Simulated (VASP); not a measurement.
Input of a VASP 6.6.1 run:

The input INCAR:

```
SYSTEM = MgAl35N36
PREC = Accurate
ENCUT = 520
EDIFF = 1E-7
ISMEAR = -1
SIGMA = 0.01
LREAL = Auto
LASPH = .TRUE.
NELM = 60
ALGO = Normal
ISIF = 2
LWAVE = .FALSE.
LCHARG = .FALSE.
GGA = PE
NELECT = 286.0
NBANDS = 186
```

KPOINTS

```
Automatic mesh
0
Gamma
  1 1 1
  0.25 0.25 0.25
```

The input POSCAR:

```
MgAl35N36
1.0
    9.3892708692      0.0000000883      0.0000000000
   -4.6946355111      8.1313470516      0.0000000000
    0.0000000000      0.0000000000     10.0348065900
Al N Mg
35 36 1
Direct
    0.2217572387      0.1107052630      0.2496207374
    0.1093193718      0.2212619490      0.4996570106
    0.2215872758      0.1107199282      0.7497899202
    0.1099256871      0.2201871161      0.9995458372
    0.2191149251      0.4423381941      0.2493291073
    0.1100910560      0.5554193197      0.4999997872
    0.2192083855      0.4428691689      0.7502640076
    0.1099260020      0.5559764401      0.9992181216
    0.2215884414      0.7775062090      0.2496634243
    0.1106542747      0.8890262967      0.4995169630
    0.2215874847      0.7778587931      0.7496345105
    0.1107200274      0.8887965648      0.9999370337
    0.5558409184      0.1107962189      0.2496397260
    0.4436851405      0.2199251837      0.5005647150
    0.5559126263      0.1113562205      0.7499009009
    0.4430151570      0.2199418066      0.9993345745
    0.5559300332      0.4424896673      0.2483517240
    0.5564796154      0.4427815892      0.7508183912
    0.4438903397      0.5550998766      0.9995298453
    0.5560705892      0.7787265017      0.2488669946
    0.4438693491      0.8897366278      0.4999697778
    0.5568052729      0.7803917872      0.7509186936
    0.4434167565      0.8892495122      0.9994453595
    0.8886611039      0.1111319636      0.2500846132
    0.7779233674      0.2220960672      0.4994747018
    0.8886045354      0.1115639085      0.7497991899
    0.7776061339      0.2220210142      1.0001443304
    0.8882746248      0.4437342144      0.2494867722
    0.7794443434      0.5563146299      0.5002910949
    0.8883488735      0.4438979611      0.7498467706
    0.7787129314      0.5559701384      0.9994767917
    0.8888938705      0.7778304545      0.2497677422
    0.7790481236      0.8911261634      0.4999768256
    0.8888015742      0.7780782957      0.7497104440
    0.7787658033      0.8897783488      0.9995465057
    0.2218848698      0.1112773089      0.4407154713
    0.1105429855      0.2206257396      0.1893342158
    0.2214663646      0.1106385796      0.9400852122
    0.1108399452      0.2218165107      0.6909617733
    0.2063895854      0.4366862432      0.4370045662
    0.1108222334      0.5558634936      0.1896026217
    0.2210916643      0.4440520067      0.9425174015
    0.1109430611      0.5556892805      0.6912026205
    0.2216988969      0.7780767699      0.4409721901
    0.1111614734      0.8885645782      0.1904963032
    0.2217137353      0.7781499449      0.9404176402
    0.1110245281      0.8887380642      0.6903070946
    0.5553879068      0.1112482263      0.4402914085
    0.4437297034      0.2204630112      0.1894991954
    0.5555037283      0.1112606851      0.9404186906
    0.4442467397      0.2216206065      0.6913444098
    0.5639687086      0.4358657092      0.4368622677
    0.4440628475      0.5545538746      0.1922326215
    0.5554390784      0.4439656366      0.9429435637
    0.4449897888      0.5557864698      0.7062078899
    0.5634071151      0.7941876967      0.4373388915
    0.4438909093      0.8886112325      0.1900489514
    0.5554144703      0.7784675526      0.9431818640
    0.4444727647      0.8890625752      0.6912737642
    0.8886857842      0.1115576108      0.4402371107
    0.7777872866      0.2218311909      0.1905275637
    0.8882460671      0.1113545618      0.9401271003
    0.7777728639      0.2222187075      0.6901723089
    0.8888723082      0.4447412565      0.4401033684
    0.7788367281      0.5558759267      0.1899440446
    0.8883448486      0.4442384139      0.9403010907
    0.7781885560      0.5555685432      0.6913003943
    0.8884717710      0.7781461364      0.4408054402
    0.7786256674      0.8887906373      0.1899764981
    0.8886458733      0.7780087072      0.9405413426
    0.7782334666      0.8892493174      0.6913018628
    0.4436938306      0.5551124049      0.4961745365
```

Potentials or basis: VASP PAW PBE potentials, release 64 (Al, N, Mg).

Launch:

```console
$ cat potpaw_PBE.64/Al/POTCAR potpaw_PBE.64/N/POTCAR potpaw_PBE.64/Mg/POTCAR > POTCAR
$ mpirun -np 1 vasp_std > vasp.out
```

(1) What does it give for the largest force?

Answers

(1) 0.136 eV/Å.

Caveat: the cell carries a net charge on a neutralising background, which shifts energy and pressure.

Timing: the PBE single point behind this (72 atoms in its input) took 54 min of wall time on one MPI rank of Intel Xeon Platinum 8259CL (Skylake/Cascade Lake). The host was shared with other jobs, which can slow a run.
